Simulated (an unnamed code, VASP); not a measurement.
**Two plane-wave programs on Mg3HO3**

Contents of INCAR:

```
SYSTEM = Mg3HO3
PREC = Accurate
ENCUT = 520
EDIFF = 1E-6
ISMEAR = 0
SIGMA = 0.05
LREAL = .FALSE.
LASPH = .TRUE.
NELM = 200
ALGO = Normal
ISIF = 2
LWAVE = .FALSE.
LCHARG = .FALSE.
ISPIN = 2
MAGMOM = 0 0 0 0 0 0 1
LORBIT = 11
LDIPOL = .TRUE.
IDIPOL = 3
DIPOL = 0.5 0.5 0.310
GGA = PS
NBANDS = 26
GGA_COMPAT = .FALSE.
NELMDL = -8
```

File KPOINTS:

```
regular mesh
0
G
  9 9 1
  0 0 0
```

Contents of POSCAR:

```
Mg3HO3
1.0
    2.9804137519      0.0000000000      0.0000000000
    0.0000000000      2.9804137519      0.0000000000
    0.0000000000      0.0000000000     21.2399431533
Mg O H
3 3 1
Direct
    0.5000000000      0.5000000000      0.1883244212
    0.0000000000      0.0000000000      0.2877909891
    0.5000000000      0.5000000000      0.3857349348
    0.0000000000      0.0000000000      0.1883244212
    0.5000000000      0.5000000000      0.2873494718
    0.0000000000      0.0000000000      0.3879456312
    0.3333333333      0.0000000000      0.4411472802
```

Input for the unnamed code:

```yaml
crystal:
  lattice:
    - [2.9804137519, 0.0, 0.0]
    - [0.0, 2.9804137519, 0.0]
    - [0.0, 0.0, 21.2399431533]
  atoms:
    - { symbol: Mg, position: [0.5, 0.5, 0.1883244212] }
    - { symbol: O, position: [0.0, 0.0, 0.1883244212] }
    - { symbol: Mg, position: [0.0, 0.0, 0.2877909891] }
    - { symbol: O, position: [0.5, 0.5, 0.2873494718] }
    - { symbol: Mg, position: [0.5, 0.5, 0.3857349348] }
    - { symbol: O, position: [0.0, 0.0, 0.3879456312] }
    - { symbol: H, position: [0.3333333333, 0.0, 0.4411472802], spin: 1.0 }
kpoints:
  mp_grid: { grid: [9, 9, 1] }
hamiltonian:
  xc: pbesol
  pseudopotentials: { kind: paw, paw: { folder: soft_1 } }
scf:
  occupations: { method: gaussian, width: 0.05 }
output:
  forces: true
  eigenvalues: true
magnetization:
  spin_polarized: true
efield:
  axis: 3
  dipole_correction: true
  ramp_width: 0.04
accuracy: medium
```

Alike in both runs: task single point; functional PBEsol; k mesh 9 × 9 × 1; occupations gaussian, width 0.05 eV; collinear spin.

|  | VASP | unnamed code |
| --- | --- | --- |
| version | VASP 6.6.1 | unnamed code |
| potentials or method | VASP PAW PBE potentials, release 64 (Mg, O, H) | scalar-relativistic, plane waves, PAW |
| plane-wave cutoff (eV) | 520 | 420 |
| valence electrons in the cell | 25 | 49 |

|  | VASP | unnamed code | unnamed code less VASP |
| --- | --- | --- | --- |
| gap on the k mesh at the Fermi level (eV) | none | none | - |
| rms of the force components (eV/Å) | 0.407 | 0.404 | -0.0029 |
| net moment per atom (μB) | 0.10 | 0.10 | 0.000 |
| size of the moment on the site where the two differ most (μB) | 0.17 | 0.21 | +0.040 |

VASP's potentials were made for PBE, not for PBEsol, and the unnamed code warns of the same on its side. Site moments also hang on the region over which each program counts them. A gap of «none» marks a metal or a gap that the smearing closes. With one functional, cell and mesh, what is left measures potentials, basis and numerics. VASP's potentials hold 25 valence electrons a cell and the unnamed code's 49, so a difference there can come from the potentials and not from the codes.

Run times:

- unnamed code: 12 s of wall time on 1 thread of an AMD EPYC 9R45 (Zen 5), started by `dft run input.yaml --threads 1 --pin off --max-ram 3072MiB --backend cpu --events-out ev --progress --plain --runs-dir out`.

Each run was timed once on a host shared with other jobs, which can slow it. A time includes anything else that the run computed. The unnamed code was a development build. These times show the scale of the cost.
